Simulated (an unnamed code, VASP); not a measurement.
## Two plane-wave programs on P

```
P
1.0
     3.23510    0.00000    0.00000
     0.00000   34.35163    0.00000
     0.00000    0.00000    4.43691
P
4
Direct
  0.00000 0.96969 0.58262
  0.00000 0.03031 0.41738
  0.50000 0.03031 0.08262
  0.50000 0.96969 0.91738
```

Change from the starting cell: strain -0.0150 x Voigt [1, 1, 0, 0, 0, 0], atoms carried along.

Alike in both runs: task single point; functional PBEsol; k mesh 8 × 1 × 6; occupations gaussian, width 0.05 eV; no spin polarisation.

```csv
,VASP,unnamed code
version,VASP 6.6.1,unnamed code
potentials or method,"VASP PAW PBE potentials, release 64 (P)","scalar-relativistic, plane waves, PAW"
plane-wave cutoff (eV),520,420
valence electrons in the cell,20,20
```

```tsv
	VASP	unnamed code	unnamed code less VASP
gap on the k mesh at the Fermi level (eV)	0.78	0.77	-0.016
least direct gap on the mesh (eV)	0.78	0.77	-0.016
rms of the force components (eV/Å)	0.161	0.173	+0.0117
```

VASP's potentials were made for PBE, not for PBEsol. Atom by atom the forces differ by 0.014 eV/Å (rms over components).

Time and hardware:

|  | VASP | unnamed code |
| --- | --- | --- |
| wall time | not given | 6.6 s |
| run on | 1 core | 1 thread |
| processor | AMD EPYC 7R43 (Zen 3) | Intel Xeon Platinum 8488C (Sapphire Rapids) |
| launch command | `mpirun -np 1 vasp_std > vasp.out` | `dft run input.yaml --threads 1 --pin off --max-ram 2560MiB --backend cpu --events-out ev --progress --plain --runs-dir out` |

Each time is that of a single run on a shared host, so it is rough. A time includes anything else that the run computed. The unnamed code was a development build.
